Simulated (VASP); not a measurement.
Here is a VASP 6.6.1 calculation.

File INCAR:

```
ALGO = Normal
EDIFF = 1E-8
ENCUT = 520
GGA = PE
ISIF = 2
ISMEAR = -1
LASPH = True
LCHARG = False
LEFG = True
LREAL = False
LWAVE = False
NBANDS = 8
NELM = 60
PREC = Accurate
SIGMA = 0.03
```

Contents of KPOINTS:

```
k-points
0
Gamma
  14 14 14
```

The input POSCAR:

```
Si
1.0
    2.5323995541      0.0000000000      0.0000000000
    0.0000000000      2.5323995541      0.0000000000
    0.0000000000      0.0000000000      2.5323995541
Si
1
Direct
    0.0000000000      0.0000000000      0.0000000000
```

Potentials or basis: VASP PAW PBE potentials, release 64 (Si).

Launch:

```bash
$ cat potpaw_PBE.64/Si/POTCAR > POTCAR
$ mpirun -np 1 vasp_std > vasp.out
```

**Question.** What does it give for the band gap on the k mesh?

**Answer.** Zero (band 2 reaches 15.67 eV, above the bottom of band 3 at 5.37 eV).

**Question.** Predict the pressure.

**Answer.** 0.0 GPa.

Caveat: without QUAD_EFG the Cq values of the log hold for a quadrupole moment of 1 mb, not for the nuclei.

Run time: the VASP run behind this took 7.6 s of wall time on one MPI rank of Intel Xeon 6975P-C. The host was shared with other jobs, which can slow a run.
